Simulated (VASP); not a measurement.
# MgSe: single point with PBE

The system is MgSe.

```
Mg Se
1.0
     4.49026    0.00000    0.00000
    -2.24513    3.88868    0.00000
     0.00000    0.00000    2.75881
Mg Se
1 1
Direct
  0.00000 0.00000 0.00000
  0.66667 0.33333 0.50000
```

* Program: VASP 6.6.1
* Task: single point
* Functional: PBE
* Potentials or basis: VASP PAW PBE potentials, release 64 (Mg, Se)
* Cutoff: 600 eV
* k mesh: 7 × 7 × 10
* Occupations: gaussian, width 0.014 eV
* Spin: no spin polarisation
* Dipole correction: no
* Further INCAR settings: ALGO = Normal; EDIFF = 1e-06; NBANDS = 11

| Property | Result |
| --- | --- |
| Pressure | 2.7 GPa |
| Band gap on the k mesh | zero (bands 4 and 5 overlap by 2.54 eV) |

Stress tensor (GPa, compression positive):
```
-1.90  0.00  0.00
 0.00 -1.90  0.00
 0.00  0.00 11.80
```

Levels at points of the mesh, in eV from the Fermi level:
```
           k point  band 1  band 2  band 3  band 4  band 5  band 6  band 7  band 8
(0.00, 0.00, 0.00)  -15.39   -4.38   -4.38   -2.63    2.16    2.16    2.21    4.95
(0.00, 0.00, 0.50)  -12.73   -7.21   -2.01   -2.01    1.03    3.40    4.53    4.53
```

Wall time 26 s on 1 thread of Intel Xeon 8259CL, with other jobs on the host, peak memory 0.2 GiB.

Caveat: the stress differs along the axes, from -2 to 12 GPa.
